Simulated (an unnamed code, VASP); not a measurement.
One calculation of ZnO, two programs

Contents of INCAR:

```
SYSTEM = ZnO
PREC = Accurate
ENCUT = 520
EDIFF = 1E-6
ISMEAR = 0
SIGMA = 0.05
LREAL = .False.
LASPH = .True.
NELM = 60
ALGO = Normal
ISIF = 2
LWAVE = .False.
LCHARG = .False.
GGA = PE
NBANDS = 46
```

File KPOINTS:

```
Automatic mesh
0
Gamma
  10 10 10
  0 0 0
```

POSCAR

```
ZnO
1.0
   -3.2794753231      0.0000000000      0.0000000000
    0.0000000001      5.6802178818      0.0000000000
    1.6397376615     -2.8401089409     -5.2931304593
Zn O
4 4
Direct
    0.9992486561      0.3325819894      0.9984973122
    0.4992486561      0.8325819894      0.9984973122
    0.2492486561      0.9159153228      0.4984973122
    0.7492486561      0.4159153228      0.4984973122
    0.8097013439      0.1430346772      0.6194026878
    0.3097013439      0.6430346772      0.6194026878
    0.0597013439      0.7263680106      0.1194026878
    0.5597013439      0.2263680106      0.1194026878
```

Input for the unnamed code:

```yaml
crystal:
  lattice:
    - [-3.2794753231, 0.0, 0.0]
    - [1.0e-10, 5.6802178818, 0.0]
    - [1.6397376615, -2.8401089409, -5.2931304593]
  atoms:
    - { symbol: Zn, position: [0.9992486561, 0.3325819894, 0.9984973122] }
    - { symbol: Zn, position: [0.4992486561, 0.8325819894, 0.9984973122] }
    - { symbol: Zn, position: [0.2492486561, 0.9159153228, 0.4984973122] }
    - { symbol: Zn, position: [0.7492486561, 0.4159153228, 0.4984973122] }
    - { symbol: O, position: [0.8097013439, 0.1430346772, 0.6194026878] }
    - { symbol: O, position: [0.3097013439, 0.6430346772, 0.6194026878] }
    - { symbol: O, position: [0.0597013439, 0.7263680106, 0.1194026878] }
    - { symbol: O, position: [0.5597013439, 0.2263680106, 0.1194026878] }
basis:
  ecutwfc: 420
kpoints:
  mp_grid: { grid: [10, 10, 10] }
hamiltonian:
  xc: pbe
scf:
  occupations: { method: gaussian, width: 0.05 }
output:
  forces: true
  stress: true
  eigenvalues: true
  write_density: true
  write_potential: true
  elf: true
  volumetric_format: npy
```

Alike in both runs: task single point; functional PBE; k mesh 10 × 10 × 10; occupations gaussian, width 0.05 eV; no spin polarisation.

```csv
,VASP,unnamed code
version,VASP 6.6.1,unnamed code
potentials or method,"VASP PAW PBE potentials, release 64 (Zn, O), cutoff 520 eV","scalar-relativistic, plane waves, PAW"
valence electrons in the cell,72,72
```

```tsv
	VASP	unnamed code	unnamed code less VASP
gap on the k mesh at the Fermi level (eV)	0.73	0.74	+0.017
least direct gap on the mesh (eV)	0.73	0.74	+0.017
pressure (GPa)	0.9	0.0	-0.84
```

The functional is the same, so the differences come from potentials, cutoffs and numerics.

How long it took:

|  | unnamed code | VASP |
| --- | --- | --- |
| wall time | 37 s | not given |
| run on | 2 threads | 1 core |
| processor | Arm Neoverse V2 | virtual AMD Turin |
| launch command | `dft run input.yaml --threads 2 --pin off --max-ram 5120MiB --backend cpu --events-out ev --progress --plain --runs-dir out` | `mpirun -np 1 vasp_std > vasp.out` |

Each run was timed once on a host shared with other jobs, which can slow it. A run may also have computed things that aren't shown. The unnamed code was a development build. These times show the scale of the cost.
